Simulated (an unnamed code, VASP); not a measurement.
Cu2Pt in VASP and in the unnamed code

```xyz
3
Lattice="3.7097 0.0024 0.0099 0.0024 3.7726 0.0406 0.0099 0.0406 3.6725" Properties=species:S:1:pos:R:3 pbc="T T T"
Pt    3.6898    0.0633    3.6749
Cu    0.1039    2.0010    1.9115
Cu    2.1148    0.0473    1.9243
```

Alike in both runs: task single point; functional PBE; k mesh 5 × 5 × 5; no spin polarisation.

|  | VASP | unnamed code |
| --- | --- | --- |
| version | VASP 6.6.1 | unnamed code |
| potentials or method | VASP PAW PBE potentials, release 64 (Pt, Cu) | PAW plane waves |
| plane-wave cutoff (eV) | 520 | 420 |
| occupations | fermi-dirac, width 0.1 eV | fermi-dirac |
| valence electrons in the cell | 32 | 56 |

The unnamed code gave:

* pressure (GPa): -5.2
* traceless stress, the component that is largest in VASP (GPa): 2.78
* rms of the force components (eV/Å): 0.938

What did VASP give for the same quantities?

Pressure (GPa): -5.0; traceless stress, the component that is largest in VASP (GPa): 2.78; rms of the force components (eV/Å): 0.940.

Atom by atom the forces differ by 0.002 eV/Å (rms over components). VASP's potentials hold 32 valence electrons a cell and the unnamed code's 56, so a difference there can come from the potentials and not from the codes.

Spin-orbit coupling is off throughout.
